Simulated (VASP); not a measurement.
# MgCO2 in VASP: single point with PBE+D3(BJ)

Aim: the single point of MgCO2 with PBE+D3(BJ).

Everything below comes from runs of VASP 6.6.1. Logs are shortened: lines on timing, memory, paths and dates and some standing lists are left out, and cuts for length are marked.

## 1. The cell of the first run

The cell holds a slab with vacuum, 4 atoms: a = 3.295 Å, b = 3.295 Å, c = 18.850 Å, α = 90.00°, β = 90.00°, γ = 120.00°.

## 2. Single point, PBE+D3(BJ)

The input, INCAR:

```
ALGO = Normal
DIPOL = 0.5 0.5 0.310
EDIFF = 1E-6
ENCUT = 520
GGA = PE
GGA_COMPAT = False
IDIPOL = 3
ISIF = 2
ISMEAR = 0
IVDW = 12
LASPH = True
LCHARG = True
LDIPOL = True
LELF = True
LREAL = False
LVACPOTAV = True
LVHAR = True
LWAVE = False
NBANDS = 17
NELM = 120
NELMDL = -8
PREC = Accurate
SIGMA = 0.05
```

The input, KPOINTS:

```
k-points
0
Gamma
  9 9 1
```

The input, POSCAR:

```
MgCO2
1.0
    3.2945171183      0.0000000000      0.0000000000
   -1.6472585592      2.8531355176      0.0000000000
    0.0000000000      0.0000000000     18.8500000000
Mg O C
1 2 1
Direct
    0.3333333333      0.6666666667      0.2122015915
    0.6666666667      0.3333333333      0.2122015915
    0.3333333333      0.6666666667      0.3766578249
    0.3333333333      0.6666666667      0.4376657825
```

Potentials or basis: VASP PAW PBE potentials, release 64 (Mg, O, C).

On the command line:

```
$ cat potpaw_PBE.64/Mg/POTCAR potpaw_PBE.64/O/POTCAR potpaw_PBE.64/C/POTCAR > POTCAR
$ mpirun -np 1 vasp_std > vasp.out
```

OUTCAR:

```text
EDIFF = 1E-6
   ENCUT = 520
   GGA = PE
   ISIF = 2
   ISMEAR = 0
   IVDW = 12
   LASPH = True
   LREAL = False
   NELM = 120
   NELMDL = -8
   PREC = Accurate
 IVDW          = 12

 ion  position               nearest neighbor table
   1  0.333  0.667  0.212-   2 1.90   2 1.90   2 1.90
   2  0.667  0.333  0.212-   1 1.90   1 1.90   1 1.90
   3  0.333  0.667  0.377-   4 1.15
   4  0.333  0.667  0.438-   3 1.15

  LATTYP: Found a hexagonal cell.
 ALAT       =     3.2945171183
 C/A-ratio  =     5.7216275779

  Lattice vectors:

 A1 = (   3.2945171183,   0.0000000000,   0.0000000000)
 A2 = (  -1.6472585592,   2.8531355176,   0.0000000000)
 A3 = (   0.0000000000,   0.0000000000,  18.8500000000)

Analysis of symmetry for initial positions (statically):
=====================================================================
 Subroutine PRICEL returns:
 Original cell was already a primitive cell.

 Routine SETGRP: Setting up the symmetry group for a
 hexagonal supercell.

 Subroutine GETGRP returns: Found  6 space group operations
 (whereof  6 operations were pure point group operations)
 out of a pool of 24 trial point group operations.

The static configuration has the point symmetry C_3v.

Analysis of symmetry for dynamics (positions and initial velocities):
=====================================================================
 Subroutine PRICEL returns:
 Original cell was already a primitive cell.

 Routine SETGRP: Setting up the symmetry group for a
 hexagonal supercell.

 Subroutine GETGRP returns: Found  6 space group operations
 (whereof  6 operations were pure point group operations)
 out of a pool of 24 trial point group operations.

The dynamic configuration has the point symmetry C_3v.

 Subroutine INISYM returns: Found  6 space group operations
 (whereof  6 operations are pure point group operations),
 and found     1 'primitive' translations

----------------------------------------------------------------------------------------

                                     Primitive cell

  volume of cell :     177.1844

  direct lattice vectors                    reciprocal lattice vectors
     3.294517118  0.000000000  0.000000000     0.303534620  0.175245794  0.000000000
    -1.647258559  2.853135518  0.000000000     0.000000000  0.350491589  0.000000000
     0.000000000  0.000000000 18.850000000     0.000000000  0.000000000  0.053050398

  length of vectors
     3.294517118  3.294517118 18.850000000     0.350491589  0.350491589  0.053050398

  position of ions in fractional coordinates (direct lattice)
     0.333333333  0.666666667  0.212201591
     0.666666667  0.333333333  0.212201591
     0.333333333  0.666666667  0.376657825
     0.333333333  0.666666667  0.437665782

  ion indices of the primitive-cell ions
   primitive index   ion index
                 1           1
                 2           2
                 3           3
                 4           4

----------------------------------------------------------------------------------------

 KPOINTS: k-points

Automatic generation of k-mesh.
 Grid dimensions read from file:
 generate k-points for:    9    9    1

 Generating k-lattice:

  Cartesian coordinates                     Fractional coordinates (reciprocal lattice)
     0.033726069  0.019471755  0.000000000     0.111111111  0.000000000  0.000000000
     0.000000000  0.038943510  0.000000000     0.000000000  0.111111111  0.000000000
     0.000000000  0.000000000  0.053050398     0.000000000  0.000000000  1.000000000

  Length of vectors
     0.038943510  0.038943510  0.053050398

  Shift w.r.t. Gamma in fractional coordinates (k-lattice)
     0.000000000  0.000000000  0.000000000

 Subroutine IBZKPT returns following result:
 ===========================================

 Found     12 irreducible k-points:

 Following reciprocal coordinates:
            Coordinates               Weight
  0.000000  0.000000  0.000000      1.000000
  0.111111  0.000000  0.000000      6.000000
  0.222222  0.000000  0.000000      6.000000
  0.333333  0.000000  0.000000      6.000000
  0.444444  0.000000  0.000000      6.000000
  0.111111  0.111111  0.000000      6.000000
  0.222222  0.111111  0.000000     12.000000
  0.333333  0.111111  0.000000     12.000000
  0.444444  0.111111  0.000000      6.000000
  0.222222  0.222222  0.000000      6.000000
  0.333333  0.222222  0.000000     12.000000
  0.333333  0.333333  0.000000      2.000000
   k-points           NKPTS =     12   k-points in BZ     NKDIM =     12   number of bands    NBANDS=     17
   number of dos      NEDOS =    301   number of ions     NIONS =      4
   total plane-waves  NPLWV = 109760
   dimension x,y,z NGX =    28 NGY =   28 NGZ =  140
   dimension x,y,z NGXF=    56 NGYF=   56 NGZF=  280
   ions per type =               1   2   1
   NGX,Y,Z   is equivalent  to a cutoff of  14.13, 14.13, 12.35 a.u.
   NGXF,Y,Z  is equivalent  to a cutoff of  28.26, 28.26, 24.69 a.u.
 SYSTEM =  unknown system
   PREC   = accura    normal or accurate (medium, high low for compatibility)
   ISTART =      0    job   : 0-new  1-cont  2-samecut
   ICHARG =      2    charge: 1-file 2-atom 10-const
   ISPIN  =      1    spin polarized calculation?
   LNONCOLLINEAR =      F non collinear calculations
   LSORBIT =      F    spin-orbit coupling
   LASPH  =      T    aspherical Exc in radial PAW
   ENCUT  =  520.0 eV  38.22 Ry    6.18 a.u.   6.13  6.13 35.05*2*pi/ulx,y,z
   NELM   =    120;   NELMIN=  2; NELMDL= -8     # of ELM steps
   EDIFF  = 0.1E-05   stopping-criterion for ELM
   LREAL  =      F    real-space projection
   EDIFFG = 0.1E-04   stopping-criterion for IOM
   NSW    =      0    number of steps for IOM
   IBRION =     -1    ionic relax: 0-MD 1-quasi-New 2-CG
   NFREE  =      0    steps in history (QN), initial steepest desc. (CG)
   ISIF   =      2    stress and relaxation
   ISYM   =      2    0-nonsym 1-usesym 2-fastsym
   POTIM  = 0.5000    time-step for ionic-motion
   TEBEG  =    0.0;   TEEND  =   0.0 temperature during run
   PSTRESS=    0.0 pullay stress
   NELECT =      18.0000    total number of electrons
   NUPDOWN=      -1.0000    fix difference up-down
   EMIN   =  10.00;   EMAX   =-10.00  energy-range for DOS
   EFERMI =   0.00;   METHOD = LEGACY
   ISMEAR =     0;   SIGMA  =   0.05  broadening in eV -4-tet -1-fermi 0-gaus
   EFERMI_NEDOS =   21; number of points for ismear=-14 and -15
   IALGO  =     38    algorithm
   IMIX   =      4    mixing-type and parameters
     AMIX     =   0.40;   BMIX     =  1.00
     AMIX_MAG =   1.60;   BMIX_MAG =  1.00
  volume/ion in A,a.u.               =      44.30       298.92
  Fermi-wavevector in a.u.,A,eV,Ry     =   0.763878  1.443520  7.939124  0.583509
  Thomas-Fermi vector in A             =   1.863656
   LORBIT       =      0    0 simple, 1 ext, 2 COOP (PROOUT), +10 PAW based schemes
   GGA     = PE    functional components
   LHFCALC =     F    Hartree Fock is set to
   AEXX    =    0.0000 exact exchange contribution
   IVDW    =    12    specifies the selected vdW correction
   LEPSILON=     F    determine dielectric tensor
   LRPA    =     F    only Hartree local field effects (RPA)
 non-spin polarized calculation
 Gauss-broadening in eV      SIGMA  =   0.05
  energy-cutoff  :      520.00
  volume of cell :      177.18
 maximum number of plane-waves:      4798
 NGX is ok and might be reduce to    28
   NGX = 13   NGY = 13   NGZ = 71

 dipolmoment           0.000000      0.000000     -0.010662 electrons x Angstroem

 number of electron      18.0000003 magnetization

 dipolmoment           0.000000      0.000000      0.014821 electrons x Angstroem

 Free energy of the ion-electron system (eV)
  ---------------------------------------------------
  ext. energy  EPLUGINS =         0.00000000
  ---------------------------------------------------
  free energy    TOTEN  =       -25.69397233 eV

  energy without entropy =      -25.69397233  energy(sigma->0) =      -25.69397233

 E-fermi :  -3.5109     XC(G=0):  -3.4765

 val. band max:       -3.7634641689   @ k =   0.3333   0.3333   0.0000
 cond. band min:      -2.0493669586   @ k =   0.4444   0.0000   0.0000
 fundamental gap:      1.7140972102
 Fermi energy:        -3.5109442116

 k-point     1 :       0.0000    0.0000    0.0000
  band No.  band energies     occupation
      1     -28.0572      2.00000
      2     -19.1009      2.00000
      3     -13.1350      2.00000
      4      -9.9288      2.00000
      5      -9.9288      2.00000
      6      -8.6849      2.00000
[... 9 lines left out ...]
     16       3.5492      0.00000
     17       4.0535      0.00000

 k-point     2 :       0.1111    0.0000    0.0000
  band No.  band energies     occupation
      1     -28.0412      2.00000
      2     -19.0547      2.00000
      3     -13.0983      2.00000
      4     -10.1342      2.00000
      5      -9.9589      2.00000
      6      -8.5102      2.00000
[... 9 lines left out ...]
     16       3.8222      0.00000
     17       4.2785      0.00000

 k-point     3 :       0.2222    0.0000    0.0000
  band No.  band energies     occupation
      1     -28.0004      2.00000
      2     -18.9352      2.00000
      3     -13.0041      2.00000
      4     -10.5403      2.00000
      5     -10.0338      2.00000
      6      -8.1580      2.00000
[... 9 lines left out ...]
     16       4.4804      0.00000
     17       4.9844      0.00000

 k-point     4 :       0.3333    0.0000    0.0000
  band No.  band energies     occupation
      1     -27.9535      2.00000
      2     -18.7949      2.00000
      3     -12.8946      2.00000
      4     -10.9146      2.00000
      5     -10.1174      2.00000
      6      -7.7976      2.00000
[... 9 lines left out ...]
     16       5.4380      0.00000
     17       5.8307      0.00000
[... 103 lines left out ...]
      1     -27.9327      2.00000
      2     -18.7332      2.00000
      3     -12.8465      2.00000
      4     -10.9162      2.00000
      5     -10.3359      2.00000
      6      -7.6202      2.00000
[... 9 lines left out ...]
     16       6.0605      0.00000
     17       6.5594      0.00000

 k-point    11 :       0.3333    0.2222    0.0000
  band No.  band energies     occupation
      1     -27.9089      2.00000
      2     -18.6614      2.00000
      3     -12.7909      2.00000
      4     -10.9743      2.00000
      5     -10.5002      2.00000
      6      -7.4212      2.00000
[... 9 lines left out ...]
     16       6.1785      0.00000
     17       6.5634      0.00000

 k-point    12 :       0.3333    0.3333    0.0000
  band No.  band energies     occupation
      1     -27.9007      2.00000
      2     -18.6368      2.00000
      3     -12.7719      2.00000
      4     -10.7816      2.00000
      5     -10.7803      2.00000
      6      -7.3457      2.00000
[... 9 lines left out ...]
     16       6.2390      0.00000
     17       7.0863      0.00000

------------------------ aborting loop because EDIFF is reached ----------------------------------------

 Edisp (eV)   -0.34125

 E8    (eV) :    -0.1203

  FORCE on cell =-STRESS in cart. coord.  units (eV):
  Direction    XX          YY          ZZ          XY          YZ          ZX
  --------------------------------------------------------------------------------------
  -------------------------------------------------------------------------------------
  Total       0.26915     0.26915    -1.03576    -0.00000     0.00000     0.00000
  in kB       2.43373     2.43373    -9.36581    -0.00000     0.00000     0.00000
  external pressure =       -1.50 kB  Pullay stress =        0.00 kB

 VOLUME and BASIS-vectors are now :
 -----------------------------------------------------------------------------
  energy-cutoff  :      520.00
  volume of cell :      177.18
      direct lattice vectors                 reciprocal lattice vectors
     3.294517118  0.000000000  0.000000000     0.303534620  0.175245794  0.000000000
    -1.647258559  2.853135518  0.000000000     0.000000000  0.350491589  0.000000000
     0.000000000  0.000000000 18.850000000     0.000000000  0.000000000  0.053050398

 POSITION                                       TOTAL-FORCE (eV/Angst)
 -----------------------------------------------------------------------------------
     -0.00000      1.90209      4.00000        -0.000000      0.000000      0.041888
      1.64726      0.95105      4.00000         0.000000      0.000000      0.001921
     -0.00000      1.90209      7.10000        -0.000000      0.000000      0.674582
     -0.00000      1.90209      8.25000         0.000000     -0.000000     -0.718390
 -----------------------------------------------------------------------------------
    total drift:                                0.000000     -0.000000      0.000581

  FREE ENERGIE OF THE ION-ELECTRON SYSTEM (eV)
  ---------------------------------------------------
  free  energy   TOTEN  =       -26.0352257449 eV

  energy  without entropy=      -26.0352257449  energy(sigma->0) =      -26.03522574

 vacuum level on the upper side and lower side of the slab         2.086         1.800
```

Wall time 70 s (1 thread of Intel Xeon 8481C, shared host); peak memory 0.33 GiB.

What came out:

| Quantity | Value |
| --- | --- |
| Free energy | -26.0352 eV |
| Largest force | 0.718 eV/Å |
| Band gap on the k mesh | 1.71 eV (least direct gap 1.81 eV) |
| Dispersion energy per atom | -0.085 eV |

Forces in eV/Å, atoms in the order of the input:
```
Mg   0.000  0.000  0.042
O    0.000  0.000  0.002
O    0.000  0.000  0.675
C    0.000  0.000 -0.718
```
